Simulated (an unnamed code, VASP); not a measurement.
**TaC in VASP and in the unnamed code**

INCAR

```
PREC = Accurate ; ENCUT = 600
EDIFF = 1E-6 ; ISMEAR = -1
SIGMA = 0.05 ; LREAL = F
LASPH = T ; NELM = 120
ALGO = Normal ; ISIF = 2
LWAVE = F ; LCHARG = F
GGA = PE ; NBANDS = 14
GGA_COMPAT = F
```

KPOINTS

```
Automatic mesh
0
Gamma
  10 10 10
```

Contents of POSCAR:

```
TaC
1.0
    0.0000000000      2.2522533547      2.2522533547
    2.2522533547      0.0000000000      2.2522533547
    2.2522533547      2.2522533547      0.0000000000
Ta C
1 1
Direct
    0.0000000000      0.0000000000      0.0000000000
    0.5000000000      0.5000000000      0.5000000000
```

Contents of input.yaml:

```yaml
crystal:
  lattice:
    - [0.0, 2.2522533547, 2.2522533547]
    - [2.2522533547, 0.0, 2.2522533547]
    - [2.2522533547, 2.2522533547, 0.0]
  atoms:
    - { symbol: Ta, position: [0.0, 0.0, 0.0] }
    - { symbol: C, position: [0.5, 0.5, 0.5] }
hamiltonian:
  xc: pbe
  pseudopotentials: { kind: paw }
kpoints:
  mp_grid: { grid: [10, 10, 10] }
scf:
  occupations: { method: fermi_dirac, width: 0.05 }
output:
  forces: true
  stress: true
  eigenvalues: true
```

Alike in both runs: task single point; functional PBE; k mesh 10 × 10 × 10; occupations fermi-dirac, width 0.05 eV; no spin polarisation.

|  | VASP | unnamed code |
| --- | --- | --- |
| version | VASP 6.6.1 | unnamed code |
| potentials or method | VASP PAW PBE potentials, release 64 (Ta_pv, C) | unnamed-code PAW |
| plane-wave cutoff (eV) | 600 | 420 |
| valence electrons in the cell | 15 | 17 |

The unnamed code gave:

* gap on the k mesh at the Fermi level (eV): none
* pressure (GPa): -6.1

Task: Estimate VASP's values.

Result: gap on the k mesh at the Fermi level (eV): none; pressure (GPa): -5.6.

A gap of «none» marks a metal or a gap that the smearing closes. VASP's potentials hold 15 valence electrons a cell and the unnamed code's 17, so a difference there can come from the potentials and not from the codes.

Neither program's run includes spin-orbit coupling.

Cost of the runs:

|  | VASP | unnamed code |
| --- | --- | --- |
| wall time | not given | 0.76 s |
| run on | 1 core | 1 thread |
| processor | Intel Xeon Platinum 8375C (Ice Lake) | Intel Xeon at 2.3 GHz |
| launch command | `mpirun -np 1 vasp_std > vasp.out` | `dft run input.yaml --threads 1 --pin off --max-ram 3584MiB --backend cpu --events-out ev --progress --plain --runs-dir out` |

Each time is that of a single run on a shared host, so it is rough. A time includes anything else that the run computed. The unnamed code was a development build.
